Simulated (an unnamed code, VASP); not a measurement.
## Si3N4: VASP beside the unnamed code

```
CELL_PARAMETERS angstrom
0.00000 3.84391 3.84391
3.84391 0.00000 3.84391
3.84391 3.84391 0.00000
ATOMIC_POSITIONS crystal
Si 0.62500 0.62500 0.12500
Si 0.62500 0.12500 0.62500
Si 0.12500 0.62500 0.62500
Si 0.62500 0.62500 0.62500
Si 0.25000 0.25000 0.25000
Si 0.00000 0.00000 0.00000
N 0.86757 0.86757 0.86757
N 0.85272 0.38243 0.38243
N 0.38243 0.38243 0.85272
N 0.38243 0.85272 0.38243
N 0.86757 0.86757 0.39728
N 0.86757 0.39728 0.86757
N 0.38243 0.38243 0.38243
N 0.39728 0.86757 0.86757
```

Alike in both runs: functional LDA; k mesh 4 × 4 × 4; occupations gaussian, width 0.1 eV; no spin polarisation.

The unnamed code relaxed the structure, and its values are those at the end. VASP's run is a single point on that final structure, the one shown.

|  | VASP | unnamed code |
| --- | --- | --- |
| version | VASP 6.6.1 | unnamed code |
| potentials or method | VASP PAW LDA potentials, release 64 (Si, N), cutoff 520 eV | scalar-relativistic, plane waves, PAW |
| valence electrons in the cell | 64 | 64 |

The unnamed code gave:

```
gap on the k mesh at the Fermi level (eV) : 3.40
least direct gap on the mesh (eV)         : 3.40
pressure (GPa)                            : 0.4
rms of the force components (eV/Å)        : 0.000
```

Q: What did VASP give for the same quantities?

A: gap on the k mesh at the Fermi level (eV): 3.38; least direct gap on the mesh (eV): 3.38; pressure (GPa): 1.1; rms of the force components (eV/Å): 0.007.

LDA's correlation is that of Perdew and Zunger in VASP and of Perdew and Wang (1992) in the unnamed code.

Time and hardware:

- unnamed code: 3.5 s of wall time on 8 threads of an Intel Xeon Platinum 8175M (Skylake/Cascade Lake), started by `dft run input.yaml --threads 8 --pin off --max-ram 22528MiB --backend cpu --events-out ev --progress --plain --runs-dir out`.

Each run was timed once on a host shared with other jobs, which can slow it. The unnamed code's time covers its whole relaxation, of 4 steps. The unnamed code was a development build. These times show the scale of the cost.
